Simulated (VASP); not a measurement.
Wanted: the native input for a VASP 6.6.1 run.

```
Task                   : single point
Functional             : PBE
Potentials or basis    : VASP PAW PBE potentials, release 64 (In_d, O)
Cutoff                 : 520 eV
k mesh                 : 2 × 2 × 2, shifted
Occupations            : gaussian, width 0.01 eV
Spin                   : no spin polarisation
Dipole correction      : no
Further INCAR settings : LREAL = Auto; ALGO = Normal; EDIFF = 1e-06; NBANDS = 202
```

The structure of In2O3 lies in POSCAR:

```
In2O3
1.0
   -5.5752353397     -3.2188636242      4.9190313808
    5.5752353397     -3.2188636242      4.9190313808
    0.0000000000      6.4377272484      4.9190313808
In O
16 24
Direct
    0.6427970984      0.6427970984      0.6427970984
    0.1427970984      0.1427970984      0.6427970984
    0.1427970984      0.6427970984      0.1427970984
    0.6427970984      0.1427970984      0.1427970984
    0.8572029016      0.8572029016      0.8572029016
    0.3572029016      0.3572029016      0.8572029016
    0.3572029016      0.8572029016      0.3572029016
    0.8572029016      0.3572029016      0.3572029016
    0.3572029016      0.3572029016      0.3572029016
    0.8572029016      0.8572029016      0.3572029016
    0.8572029016      0.3572029016      0.8572029016
    0.3572029016      0.8572029016      0.8572029016
    0.1427970984      0.1427970984      0.1427970984
    0.6427970984      0.6427970984      0.1427970984
    0.6427970984      0.1427970984      0.6427970984
    0.1427970984      0.6427970984      0.6427970984
    0.6017163992      0.2500000000      0.3982836008
    0.1017163992      0.7500000000      0.3982836008
    0.1017163992      0.2500000000      0.8982836008
    0.6017163992      0.7500000000      0.8982836008
    0.2500000000      0.3982836008      0.6017163992
    0.7500000000      0.8982836008      0.6017163992
    0.7500000000      0.3982836008      0.1017163992
    0.2500000000      0.8982836008      0.1017163992
    0.3982836008      0.6017163992      0.2500000000
    0.8982836008      0.1017163992      0.2500000000
    0.8982836008      0.6017163992      0.7500000000
    0.3982836008      0.1017163992      0.7500000000
    0.3982836008      0.7500000000      0.6017163992
    0.8982836008      0.2500000000      0.6017163992
    0.8982836008      0.7500000000      0.1017163992
    0.3982836008      0.2500000000      0.1017163992
    0.6017163992      0.3982836008      0.7500000000
    0.1017163992      0.8982836008      0.7500000000
    0.1017163992      0.3982836008      0.2500000000
    0.6017163992      0.8982836008      0.2500000000
    0.7500000000      0.6017163992      0.3982836008
    0.2500000000      0.1017163992      0.3982836008
    0.2500000000      0.6017163992      0.8982836008
    0.7500000000      0.1017163992      0.8982836008
```

These files were run (other wordings do the same):

INCAR

```
ALGO = Normal
EDIFF = 1E-6
ENCUT = 520
GGA = PE
ISIF = 2
ISMEAR = 0
KPAR = 2
LASPH = T
LCHARG = F
LREAL = Auto
LWAVE = F
NBANDS = 202
NELM = 60
PREC = Accurate
SIGMA = 0.01
```

KPOINTS

```
Automatic mesh
0
Gamma
  2 2 2
  0.5 0.5 0.5
```

Potentials or basis: VASP PAW PBE potentials, release 64 (In_d, O).

Launch:

```sh
$ cat potpaw_PBE.64/In_d/POTCAR potpaw_PBE.64/O/POTCAR > POTCAR
$ mpirun -np 2 vasp_std > vasp.out
```

It gave:

| Quantity | Value |
| --- | --- |
| Pressure | 0.2 GPa |
| Largest force | 0.013 eV/Å |
| Band gap on the k mesh | 2.38 eV |

Caveat: spin-orbit coupling is left out, which moves the levels of the heavy elements; a shifted mesh leaves out Γ, where band edges can lie.

Wall time 100 s on 2 MPI ranks on Intel(R) Xeon(R) 6975P-C (Granite Rapids), on a shared host, peak memory 0.54 GiB a rank.
